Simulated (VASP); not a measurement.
# CdO in VASP: single point with PBEsol

Aim: the single point of CdO with PBEsol.

All numbers are computed with VASP 6.6.1; they aren't measurements. Logs are shortened: lines on timing, memory, paths and dates and some standing lists are left out, and cuts for length are marked.

### 1 The cell of the first run

The typed cell holds 4 atoms: a = 3.317 Å, b = 3.317 Å, c = 5.745 Å, α = 73.22°, β = 73.22°, γ = 60.00°.

### 2 Single point, PBEsol

INCAR

```
SYSTEM = CdO
PREC     = Accurate       ! precision mode
ENCUT    = 600            ! plane-wave cutoff, eV
EDIFF    = 1E-6           ! SCF threshold, eV
ISMEAR   = -1             ! smearing method
SIGMA    = 0.05           ! smearing width, eV
LREAL    = .False.        ! projectors in reciprocal space
LASPH    = .True.         ! aspherical terms in the spheres
NELM     = 120            ! most SCF steps
ALGO     = Normal         ! electronic algorithm
ISIF     = 2              ! what is computed and relaxed
LWAVE    = .False.        ! write WAVECAR
LCHARG   = .True.         ! write CHGCAR
GGA      = PS             ! functional
LELF     = .True.         ! ELF
LVHAR    = .True.       
NBANDS   = 26             ! bands
GGA_COMPAT= .False.
```

KPOINTS

```
regular mesh
0
Gamma
  9 9 5
  0 0 0
```

POSCAR

```
CdO
1.0
    0.0000183863     -2.3453162075     -2.3453540165
   -2.3453411917     -0.0000503609     -2.3452852692
    2.3454689379      2.3452377118     -4.6906479236
Cd O
2 2
Direct
    0.5000096665      0.4999807942      0.4999995268
   -0.0000032933      0.9999992279      1.0000068444
    0.7499476648      0.7500270803      0.7499973834
    0.2500459620      0.2499928877      0.2499962454
```

Potentials or basis: VASP PAW PBE potentials, release 64 (Cd, O).

Launch:

```
$ cat potpaw_PBE.64/Cd/POTCAR potpaw_PBE.64/O/POTCAR > POTCAR
$ mpirun -np 1 vasp_std > vasp.out
```

OUTCAR:

```text
SYSTEM = CdO
   PREC = Accurate
   ENCUT = 600
   EDIFF = 1E-6
   ISMEAR = -1
   LREAL = .False.
   LASPH = .True.
   NELM = 120
   ISIF = 2
   GGA = PS

 ion  position               nearest neighbor table
   1  0.500  0.500  0.500-   4 2.35   3 2.35   3 2.35   4 2.35   4 2.35   3 2.35   2 3.32   2 3.32
                             2 3.32   2 3.32   2 3.32   2 3.32
   2  1.000  1.000  0.000-   4 2.35   3 2.35   4 2.35   4 2.35   3 2.35   3 2.35   1 3.32   1 3.32
                             1 3.32   1 3.32   1 3.32   1 3.32
   3  0.750  0.750  0.750-   2 2.35   1 2.35   1 2.35   2 2.35   1 2.35   2 2.35
   4  0.250  0.250  0.250-   2 2.35   1 2.35   2 2.35   2 2.35   1 2.35   1 2.35

  LATTYP: Found a base centered monoclinic cell.
 ALAT       =     5.7448019914
 B/A-ratio  =     0.5773575362
 C/A-ratio  =     1.9148172529
 COS(beta)  =    -0.8703784825

  Lattice vectors:

 A1 = (   2.3453411917,   0.0000503609,   2.3452852692)
 A2 = (   2.3453595780,  -2.3452658466,  -0.0000687473)
 A3 = (  -4.6905914098,   7.0357190441,  -7.0357956982)

Analysis of symmetry for initial positions (statically):
=====================================================================
 Subroutine PRICEL returns:
 Original cell was already a primitive cell.

 Routine SETGRP: Setting up the symmetry group for a
 base centered monoclinic supercell.

 Subroutine GETGRP returns: Found  1 space group operations
 (whereof  1 operations were pure point group operations)
 out of a pool of  4 trial point group operations.

The static configuration has the point symmetry C_1 .

Analysis of symmetry for dynamics (positions and initial velocities):
=====================================================================
 Subroutine PRICEL returns:
 Original cell was already a primitive cell.

 Routine SETGRP: Setting up the symmetry group for a
 base centered monoclinic supercell.

 Subroutine GETGRP returns: Found  1 space group operations
 (whereof  1 operations were pure point group operations)
 out of a pool of  4 trial point group operations.

The dynamic configuration has the point symmetry C_1 .

 Subroutine INISYM returns: Found  1 space group operations
 (whereof  1 operations are pure point group operations),
 and found     1 'primitive' translations

----------------------------------------------------------------------------------------

                                     Primitive cell

  volume of cell :      51.6025

  direct lattice vectors                    reciprocal lattice vectors
     0.000018386 -2.345316207 -2.345354016     0.106593453 -0.319790056 -0.106589127
[... 113 lines left out ...]
   LREAL  =      F    real-space projection
   EDIFFG = 0.1E-04   stopping-criterion for IOM
   NSW    =      0    number of steps for IOM
   IBRION =     -1    ionic relax: 0-MD 1-quasi-New 2-CG
   NFREE  =      0    steps in history (QN), initial steepest desc. (CG)
   ISIF   =      2    stress and relaxation
   ISYM   =      2    0-nonsym 1-usesym 2-fastsym
   POTIM  = 0.5000    time-step for ionic-motion
   TEBEG  =    0.0;   TEEND  =   0.0 temperature during run
   PSTRESS=    0.0 pullay stress
   NELECT =      36.0000    total number of electrons
   NUPDOWN=      -1.0000    fix difference up-down
   EMIN   =  10.00;   EMAX   =-10.00  energy-range for DOS
   EFERMI =   0.00;   METHOD = LEGACY
   ISMEAR =    -1;   SIGMA  =   0.05  broadening in eV -4-tet -1-fermi 0-gaus
   EFERMI_NEDOS =   21; number of points for ismear=-14 and -15
   IALGO  =     38    algorithm
   IMIX   =      4    mixing-type and parameters
     AMIX     =   0.40;   BMIX     =  1.00
     AMIX_MAG =   1.60;   BMIX_MAG =  1.00
  volume/ion in A,a.u.               =      12.90        87.06
  Fermi-wavevector in a.u.,A,eV,Ry     =   1.451951  2.743790 28.683301  2.108163
  Thomas-Fermi vector in A             =   2.569390
   LORBIT       =      0    0 simple, 1 ext, 2 COOP (PROOUT), +10 PAW based schemes
   GGA     = PS    functional components
   LHFCALC =     F    Hartree Fock is set to
   AEXX    =    0.0000 exact exchange contribution
   IVDW    =     0    specifies the selected vdW correction
   LEPSILON=     F    determine dielectric tensor
   LRPA    =     F    only Hartree local field effects (RPA)
 non-spin polarized calculation
  energy-cutoff  :      600.00
  volume of cell :       51.60
 maximum number of plane-waves:      1751
   NGX = 13   NGY = 13   NGZ = 23

 number of electron      36.0000002 magnetization

 Free energy of the ion-electron system (eV)
  ---------------------------------------------------
  ext. energy  EPLUGINS =         0.00000000
  ---------------------------------------------------
  free energy    TOTEN  =       -17.01051248 eV

  energy without entropy =      -17.00920360  energy(sigma->0) =      -17.00985804

 E-fermi :   2.0816     XC(G=0): -11.9936

 val. band max:        1.9352427798   @ k =   0.0000   0.0000   0.0000
 cond. band min:       2.4649908712   @ k =   0.0000   0.0000   0.2000
 fundamental gap:      0.5297480914
 Fermi energy:         2.0815900307

 k-point     1 :       0.0000    0.0000    0.0000
  band No.  band energies     occupation
      1     -15.4315      2.00000
      2     -14.5986      2.00000
      3      -5.7737      2.00000
      4      -5.3644      2.00000
      5      -5.3642      2.00000
      6      -4.7371      2.00000
[... 685 lines left out ...]
     25      14.6021      0.00000
     26      15.1640      0.00000

 [... further k-points ...]

------------------------ aborting loop because EDIFF is reached ----------------------------------------

  FORCE on cell =-STRESS in cart. coord.  units (eV):
  Direction    XX          YY          ZZ          XY          YZ          ZX
  --------------------------------------------------------------------------------------
  -------------------------------------------------------------------------------------
  Total        0.4237842      0.4252784      0.4250338     -0.0010640     -0.0000873      0.0007903
  in kB       13.1578426     13.2042350     13.1966417     -0.0330352     -0.0027099      0.0245370
  external PRESSURE =      13.1862398 kB  Pullay stress =       0.0000000 kB

 VOLUME and BASIS-vectors are now :
 -----------------------------------------------------------------------------
  energy-cutoff  :      600.00
  volume of cell :       51.60
      direct lattice vectors                 reciprocal lattice vectors
     0.000018386 -2.345316207 -2.345354016     0.106593453 -0.319790056 -0.106589127
    -2.345341192 -0.000050361 -2.345285269    -0.319780401  0.106600837 -0.106601626
     2.345468938  2.345237712 -4.690647924     0.106590153  0.106597538 -0.106594984

 POSITION                                       TOTAL-FORCE (eV/Angst)
 -----------------------------------------------------------------------------------
      0.00012     -0.00009     -4.69062        -0.000159      0.000256     -0.000261
     -2.34530     -2.34534     -4.69066        -0.000299     -0.000255      0.000246
      0.00004      0.00002     -7.03589         0.000323     -0.000338     -0.000177
      0.00004     -0.00015     -2.34540         0.000134      0.000337      0.000193
 -----------------------------------------------------------------------------------
    total drift:                               -0.000000     -0.000001     -0.000000

  FREE ENERGIE OF THE ION-ELECTRON SYSTEM (eV)
  ---------------------------------------------------
  free  energy   TOTEN  =       -17.0105124784 eV

  energy  without entropy=      -17.0092036002  energy(sigma->0) =      -17.00985804
```

OSZICAR:

```text
N       E                     dE             d eps       ncg     rms          rms(c)
DAV:   1     0.326220827464E+03    0.32622E+03   -0.21869E+04 10756   0.160E+03
DAV:   2    -0.276934054759E+01   -0.32899E+03   -0.31107E+03 11198   0.405E+02
DAV:   3    -0.200334099134E+02   -0.17264E+02   -0.17122E+02 11880   0.101E+02
DAV:   4    -0.201439977345E+02   -0.11059E+00   -0.11049E+00 11250   0.790E+00
DAV:   5    -0.201442770958E+02   -0.27936E-03   -0.27936E-03 11180   0.385E-01    0.142E+01
DAV:   6    -0.170454915639E+02    0.30988E+01   -0.87651E+00 13742   0.441E+01    0.126E+01
DAV:   7    -0.170734224434E+02   -0.27931E-01   -0.18688E+00 10592   0.104E+01    0.711E+00
DAV:   8    -0.170337625255E+02    0.39660E-01   -0.36237E-01 11028   0.421E+00    0.141E+00
DAV:   9    -0.170104073183E+02    0.23355E-01   -0.45197E-02 12688   0.210E+00    0.284E-01
DAV:  10    -0.170105475838E+02   -0.14027E-03   -0.59300E-03 10618   0.583E-01    0.107E-01
DAV:  11    -0.170105307425E+02    0.16841E-04   -0.62329E-04 11432   0.185E-01    0.758E-02
DAV:  12    -0.170105120516E+02    0.18691E-04   -0.82227E-05 11208   0.948E-02    0.697E-03
DAV:  13    -0.170105124784E+02   -0.42675E-06   -0.32549E-06 10628   0.153E-02
   1 F= -.17010512E+02 E0= -.17009858E+02  d E =-.130888E-02
```

Wall time 4.1 min (1 thread of Intel Xeon Platinum 8375C at 2.90GHz (Ice Lake), shared host); peak memory 0.4 GiB.

Results:

- Free energy: -17.0105 eV
- Pressure: 1.3 GPa
- Band gap on the k mesh: zero (filled and empty bands touch)

Caveat: semilocal functionals underestimate gaps, so a narrow gap can read as zero; the PAW data sets were made with another functional, which shifts forces and pressure a little.
